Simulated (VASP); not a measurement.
Input of a VASP 6.6.1 run:

The input INCAR:

```
SYSTEM = SiO2
PREC = Accurate
ENCUT = 600
EDIFF = 1E-6
ISMEAR = -1
SIGMA = 0.05
LREAL = .False.
LASPH = .True.
NELM = 120
ALGO = Normal
ISIF = 2
LWAVE = .False.
LCHARG = .False.
GGA = PE
IVDW = 12
NBANDS = 34
GGA_COMPAT = .False.
```

The input KPOINTS:

```
Automatic mesh
0
Gamma
  5 5 5
  0 0 0
```

File POSCAR:

```
SiO2
1.0
    3.9767927047      2.2960023386      2.6339571798
   -3.9767927047      2.2960023386      2.6339571798
    0.0000000000     -4.5920046771      2.6339571798
Si O
3 6
Direct
    0.2838706156      0.5000000000      0.7161293844
    0.5000000000      0.7161293844      0.2838706156
    0.7161293844      0.2838706156      0.5000000000
    0.3305208377      0.6694791623      0.0000000000
    0.6694791623      0.0000000000      0.3305208377
    0.0000000000      0.3305208377      0.6694791623
    0.6930396616      0.5000000000      0.3069603384
    0.5000000000      0.3069603384      0.6930396616
    0.3069603384      0.6930396616      0.5000000000
```

Potentials or basis: VASP PAW PBE potentials, release 64 (Si, O).

Command:

```console
$ cat potpaw_PBE.64/Si/POTCAR potpaw_PBE.64/O/POTCAR > POTCAR
$ mpirun -np 1 vasp_std > vasp.out
```

Question: What does it give for the pressure?

Answer: -0.1 GPa.

Question: Estimate the largest force.

Answer: 0.063 eV/Å.

Forces in eV/Å, atoms in the order of the input:
```
Si  -0.032 -0.055  0.000
Si  -0.032  0.055  0.000
Si   0.063  0.000  0.000
O    0.013  0.000  0.000
O   -0.007 -0.012  0.000
O   -0.007  0.012  0.000
O   -0.001 -0.002  0.000
O   -0.001  0.002  0.000
O    0.003  0.000  0.000
```

Run time: the PBE+D3(BJ) single point behind this (9 atoms in its input) took 97 s of wall time on one MPI rank of virtual AMD Turin. The host was shared with other jobs, which can slow a run.
